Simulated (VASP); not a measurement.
# GaSb (F-43m) in VASP: single point with r2SCAN+rVV10

Aim: the single point of GaSb with r2SCAN+rVV10.

Everything below comes from runs of VASP 6.6.1. Logs are shortened: lines on timing, memory, paths and dates and some standing lists are left out, and cuts for length are marked.

**1. The cell of the first run**

The structure is cubic, space group F-43m (No. 216). Conventional cell: a = 6.105 Å, b = 6.105 Å, c = 6.105 Å, α = 90.00°, β = 90.00°, γ = 90.00°. Ga (site symmetry -43m) has 4 Sb at 2.64 Å within 3.5 Å. Sb (site symmetry -43m) has 4 Ga at 2.64 Å within 3.5 Å.

**2. Single point, r2SCAN+rVV10**

POSCAR reads:

```
GaSb
1.0
    0.0000000000      3.0523182621      3.0523182621
    3.0523182621      0.0000000000      3.0523182621
    3.0523182621      3.0523182621      0.0000000000
Ga Sb
1 1
Direct
    0.0000000000      0.0000000000      0.0000000000
    0.2500000000      0.2500000000      0.2500000000
```

INCAR.step1 reads:

```
PREC     = Accurate       # precision mode
ENCUT    = 550            # plane-wave cutoff, eV
ISMEAR   = 0              # smearing method
SIGMA    = 0.02           # smearing width, eV
LREAL    = F              # projectors in reciprocal space
LASPH    = T              # aspherical terms in the spheres
NELM     = 120            # most SCF steps
NBANDS   = 16             # bands
GGA      = PE             # functional
ALGO     = Normal         # electronic algorithm
EDIFF    = 1E-5           # SCF threshold, eV
LWAVE    = T              # write WAVECAR
LCHARG   = F              # write CHGCAR
GGA_COMPAT= F
```

INCAR.step2 reads:

```
PREC     = Accurate       # precision mode
ENCUT    = 550            # plane-wave cutoff, eV
EDIFF    = 1E-6           # SCF threshold, eV
ISMEAR   = 0              # smearing method
SIGMA    = 0.02           # smearing width, eV
LREAL    = F              # projectors in reciprocal space
LASPH    = T              # aspherical terms in the spheres
NELM     = 120            # most SCF steps
ALGO     = Normal         # electronic algorithm
ISIF     = 2              # what is computed and relaxed
LWAVE    = F              # write WAVECAR
LCHARG   = F              # write CHGCAR
METAGGA  = R2SCAN         # meta-GGA
LMIXTAU  = T            
LUSE_VDW = T            
IVDW_NL  = 2            
BPARAM   = 11.95        
CPARAM   = 0.0093       
NBANDS   = 16             # bands
ISTART   = 1            
GGA_COMPAT= F
```

KPOINTS reads:

```
regular mesh
0
Gamma
  10 10 10
```

Potentials or basis: VASP PAW PBE potentials, release 64 (Ga_d, Sb).

Run with:

```console
cat potpaw_PBE.64/Ga_d/POTCAR potpaw_PBE.64/Sb/POTCAR > POTCAR
cp INCAR.step1 INCAR
mpirun -np 1 vasp_std > vasp.out
cp INCAR.step2 INCAR
mpirun -np 1 vasp_std > vasp.out
```

OUTCAR:

```text
PREC = Accurate
   ENCUT = 550
   EDIFF = 1E-6
   ISMEAR = 0
   LREAL = F
   LASPH = T
   NELM = 120
   ISIF = 2
   METAGGA = R2SCAN
   IVDW_NL = 2
   BPARAM = 11.95
   ISTART = 1

 ion  position               nearest neighbor table
   1  0.000  0.000  0.000-   2 2.64   2 2.64   2 2.64   2 2.64
   2  0.250  0.250  0.250-   1 2.64   1 2.64   1 2.64   1 2.64

  LATTYP: Found a face centered cubic cell.
 ALAT       =     6.1046365242

  Lattice vectors:

 A1 = (   0.0000000000,   3.0523182621,   3.0523182621)
 A2 = (   3.0523182621,   0.0000000000,   3.0523182621)
 A3 = (   3.0523182621,   3.0523182621,   0.0000000000)

Analysis of symmetry for initial positions (statically):
=====================================================================
 Subroutine PRICEL returns:
 Original cell was already a primitive cell.

 Routine SETGRP: Setting up the symmetry group for a
 face centered cubic supercell.

 Subroutine GETGRP returns: Found 24 space group operations
 (whereof 24 operations were pure point group operations)
 out of a pool of 48 trial point group operations.

The static configuration has the point symmetry T_d .

Analysis of symmetry for dynamics (positions and initial velocities):
=====================================================================
 Subroutine PRICEL returns:
 Original cell was already a primitive cell.

 Routine SETGRP: Setting up the symmetry group for a
 face centered cubic supercell.

 Subroutine GETGRP returns: Found 24 space group operations
 (whereof 24 operations were pure point group operations)
 out of a pool of 48 trial point group operations.

The dynamic configuration has the point symmetry T_d .

 Subroutine INISYM returns: Found 24 space group operations
 (whereof 24 operations are pure point group operations),
 and found     1 'primitive' translations

----------------------------------------------------------------------------------------

                                     Primitive cell

  volume of cell :      56.8747

  direct lattice vectors                    reciprocal lattice vectors
     0.000000000  3.052318262  3.052318262    -0.163809917  0.163809917  0.163809917
     3.052318262  0.000000000  3.052318262     0.163809917 -0.163809917  0.163809917
     3.052318262  3.052318262  0.000000000     0.163809917  0.163809917 -0.163809917

  length of vectors
     4.316629883  4.316629883  4.316629883     0.283727098  0.283727098  0.283727098

  position of ions in fractional coordinates (direct lattice)
     0.000000000  0.000000000  0.000000000
     0.250000000  0.250000000  0.250000000

  ion indices of the primitive-cell ions
   primitive index   ion index
                 1           1
                 2           2

----------------------------------------------------------------------------------------

 KPOINTS: regular mesh

Automatic generation of k-mesh.
 Grid dimensions read from file:
 generate k-points for:   10   10   10

 Generating k-lattice:

  Cartesian coordinates                     Fractional coordinates (reciprocal lattice)
    -0.016380992  0.016380992  0.016380992     0.100000000  0.000000000  0.000000000
     0.016380992 -0.016380992  0.016380992     0.000000000  0.100000000  0.000000000
     0.016380992  0.016380992 -0.016380992     0.000000000  0.000000000  0.100000000

  Length of vectors
     0.028372710  0.028372710  0.028372710

  Shift w.r.t. Gamma in fractional coordinates (k-lattice)
     0.000000000  0.000000000  0.000000000

 Subroutine IBZKPT returns following result:
 ===========================================

 Found     47 irreducible k-points:

 Following reciprocal coordinates:
            Coordinates               Weight
  0.000000  0.000000  0.000000      1.000000
  0.100000  0.000000  0.000000      8.000000
  0.200000  0.000000  0.000000      8.000000
  0.300000  0.000000  0.000000      8.000000
  0.400000  0.000000  0.000000      8.000000
  0.500000  0.000000  0.000000      4.000000
[... 16 lines left out ...]
  0.300000  0.300000  0.000000      6.000000
  0.400000  0.300000  0.000000     24.000000
 [... further k-points ...]
   k-points           NKPTS =     47   k-points in BZ     NKDIM =     47   number of bands    NBANDS=     16
   number of dos      NEDOS =    301   number of ions     NIONS =      2
   total plane-waves  NPLWV =  46656
   dimension x,y,z NGX =    36 NGY =   36 NGZ =   36
   dimension x,y,z NGXF=    72 NGYF=   72 NGZF=   72
   ions per type =               1   1
   NGX,Y,Z   is equivalent  to a cutoff of  13.86, 13.86, 13.86 a.u.
   NGXF,Y,Z  is equivalent  to a cutoff of  27.73, 27.73, 27.73 a.u.
 SYSTEM =  unknown system
   PREC   = accura    normal or accurate (medium, high low for compatibility)
   ISTART =      1    job   : 0-new  1-cont  2-samecut
   ICHARG =      0    charge: 1-file 2-atom 10-const
   ISPIN  =      1    spin polarized calculation?
   LNONCOLLINEAR =      F non collinear calculations
   LSORBIT =      F    spin-orbit coupling
   LASPH  =      T    aspherical Exc in radial PAW
   ENCUT  =  550.0 eV  40.42 Ry    6.36 a.u.   8.25  8.25  8.25*2*pi/ulx,y,z
   NELM   =    120;   NELMIN=  2; NELMDL=  0     # of ELM steps
   EDIFF  = 0.1E-05   stopping-criterion for ELM
   LREAL  =      F    real-space projection
   EDIFFG = 0.1E-04   stopping-criterion for IOM
   NSW    =      0    number of steps for IOM
   IBRION =     -1    ionic relax: 0-MD 1-quasi-New 2-CG
   NFREE  =      0    steps in history (QN), initial steepest desc. (CG)
   ISIF   =      2    stress and relaxation
   ISYM   =      2    0-nonsym 1-usesym 2-fastsym
   POTIM  = 0.5000    time-step for ionic-motion
   TEBEG  =    0.0;   TEEND  =   0.0 temperature during run
   PSTRESS=    0.0 pullay stress
   NELECT =      18.0000    total number of electrons
   NUPDOWN=      -1.0000    fix difference up-down
   EMIN   =  10.00;   EMAX   =-10.00  energy-range for DOS
   EFERMI =   0.00;   METHOD = LEGACY
   ISMEAR =     0;   SIGMA  =   0.02  broadening in eV -4-tet -1-fermi 0-gaus
   EFERMI_NEDOS =   21; number of points for ismear=-14 and -15
   IALGO  =     38    algorithm
   IMIX   =      4    mixing-type and parameters
     AMIX     =   0.40;   BMIX     =  1.00
     AMIX_MAG =   1.60;   BMIX_MAG =  1.00
  volume/ion in A,a.u.               =      28.44       191.90
  Fermi-wavevector in a.u.,A,eV,Ry     =   1.115645  2.108263 16.934665  1.244663
  Thomas-Fermi vector in A             =   2.252251
   LORBIT       =      0    0 simple, 1 ext, 2 COOP (PROOUT), +10 PAW based schemes
   METAGGA = R2SCAN    functional components
   LHFCALC =     F    Hartree Fock is set to
   AEXX    =    0.0000 exact exchange contribution
   IVDW_NL    =     2    kernel type
   BPARAM     =11.9500
   IVDW    =     0    specifies the selected vdW correction
   LEPSILON=     F    determine dielectric tensor
   LRPA    =     F    only Hartree local field effects (RPA)
 non-spin polarized calculation
 Gauss-broadening in eV      SIGMA  =   0.02
  energy-cutoff  :      550.00
  volume of cell :       56.87
 maximum number of plane-waves:      1695
 NGX is ok and might be reduce to    36

 number of electron      18.0000007 magnetization

 Free energy of the ion-electron system (eV)
  ---------------------------------------------------
  ext. energy  EPLUGINS =         0.00000000
  ---------------------------------------------------
  free energy    TOTEN  =       -36.98344297 eV

  energy without entropy =      -36.98344297  energy(sigma->0) =      -36.98344297

 E-fermi :   4.8867     XC(G=0):  -9.8123

 val. band max:        4.7425118713   @ k =   0.0000   0.0000   0.0000
 cond. band min:       5.2399471794   @ k =   0.0000   0.0000   0.0000
 fundamental gap:      0.4974353081
 Fermi energy:         4.8866686186

 k-point     1 :       0.0000    0.0000    0.0000
  band No.  band energies     occupation
      1     -10.7540      2.00000
      2     -10.7540      2.00000
      3     -10.7540      2.00000
      4     -10.6959      2.00000
      5     -10.6959      2.00000
      6      -7.2453      2.00000
[... 8 lines left out ...]
     15      13.7563      0.00000
     16      13.7563      0.00000

 k-point     2 :       0.1000    0.0000    0.0000
  band No.  band energies     occupation
      1     -10.7571      2.00000
      2     -10.7527      2.00000
      3     -10.7527      2.00000
      4     -10.6960      2.00000
      5     -10.6960      2.00000
      6      -7.1356      2.00000
[... 8 lines left out ...]
     15      13.1184      0.00000
     16      13.1184      0.00000

 k-point     3 :       0.2000    0.0000    0.0000
  band No.  band energies     occupation
      1     -10.7650      2.00000
      2     -10.7493      2.00000
      3     -10.7493      2.00000
      4     -10.6963      2.00000
      5     -10.6963      2.00000
      6      -6.8161      2.00000
[... 8 lines left out ...]
     15      12.6787      0.00000
     16      12.6787      0.00000

 k-point     4 :       0.3000    0.0000    0.0000
  band No.  band energies     occupation
      1     -10.7746      2.00000
      2     -10.7455      2.00000
      3     -10.7455      2.00000
      4     -10.6962      2.00000
      5     -10.6962      2.00000
      6      -6.3253      2.00000
[... 8 lines left out ...]
     15      13.0093      0.00000
     16      13.0093      0.00000
[... 324 lines left out ...]
 k-point    22 :      -0.2000    0.2000    0.0000
  band No.  band energies     occupation
      1     -10.7783      2.00000
      2     -10.7440      2.00000
      3     -10.7420      2.00000
      4     -10.6980      2.00000
      5     -10.6958      2.00000
      6      -6.1512      2.00000
[... 8 lines left out ...]
     15      14.1373      0.00000
     16      14.6563      0.00000

 k-point    23 :       0.3000    0.3000    0.0000
  band No.  band energies     occupation
      1     -10.7882      2.00000
      2     -10.7361      2.00000
      3     -10.7361      2.00000
      4     -10.7040      2.00000
      5     -10.6928      2.00000
      6      -5.9825      2.00000
[... 8 lines left out ...]
     15      14.9821      0.00000
     16      15.3658      0.00000

 k-point    24 :       0.4000    0.3000    0.0000
  band No.  band energies     occupation
      1     -10.7939      2.00000
      2     -10.7332      2.00000
      3     -10.7327      2.00000
      4     -10.7053      2.00000
      5     -10.6925      2.00000
      6      -5.5230      2.00000
[... 8 lines left out ...]
     15      15.6210      0.00000
     16      15.8124      0.00000

 [... further k-points ...]

------------------------ aborting loop because EDIFF is reached ----------------------------------------

  FORCE on cell =-STRESS in cart. coord.  units (eV):
  Direction    XX          YY          ZZ          XY          YZ          ZX
  --------------------------------------------------------------------------------------
  -------------------------------------------------------------------------------------
  Total        0.0601521      0.0601521      0.0601521     -0.0000000      0.0000000     -0.0000000
  in kB        1.6945014      1.6945014      1.6945014     -0.0000000      0.0000000     -0.0000000
  external PRESSURE =       1.6945014 kB  Pullay stress =       0.0000000 kB

 VOLUME and BASIS-vectors are now :
 -----------------------------------------------------------------------------
  energy-cutoff  :      550.00
  volume of cell :       56.87
      direct lattice vectors                 reciprocal lattice vectors
     0.000000000  3.052318262  3.052318262    -0.163809917  0.163809917  0.163809917
     3.052318262  0.000000000  3.052318262     0.163809917 -0.163809917  0.163809917
     3.052318262  3.052318262  0.000000000     0.163809917  0.163809917 -0.163809917

 POSITION                                       TOTAL-FORCE (eV/Angst)
 -----------------------------------------------------------------------------------
      0.00000      0.00000      0.00000        -0.000000     -0.000000     -0.000000
      1.52616      1.52616      1.52616         0.000000      0.000000      0.000000
 -----------------------------------------------------------------------------------
    total drift:                                0.000000      0.000000     -0.000000

  FREE ENERGIE OF THE ION-ELECTRON SYSTEM (eV)
  ---------------------------------------------------
  free  energy   TOTEN  =       -36.9834429707 eV

  energy  without entropy=      -36.9834429707  energy(sigma->0) =      -36.98344297
```

Wall time 3.1 min (1 thread of Intel Xeon (Emerald Rapids), shared host); peak memory 0.41 GiB.

What came out:

* Free energy: -36.9834 eV
* Pressure: 0.2 GPa
* Band gap on the k mesh: 0.50 eV

Caveat: semilocal functionals underestimate gaps, and a narrow one can read as zero; the PAW data sets were made with another functional, which shifts forces and pressure a little; spin-orbit coupling is left out, which moves the levels of the heavy elements.
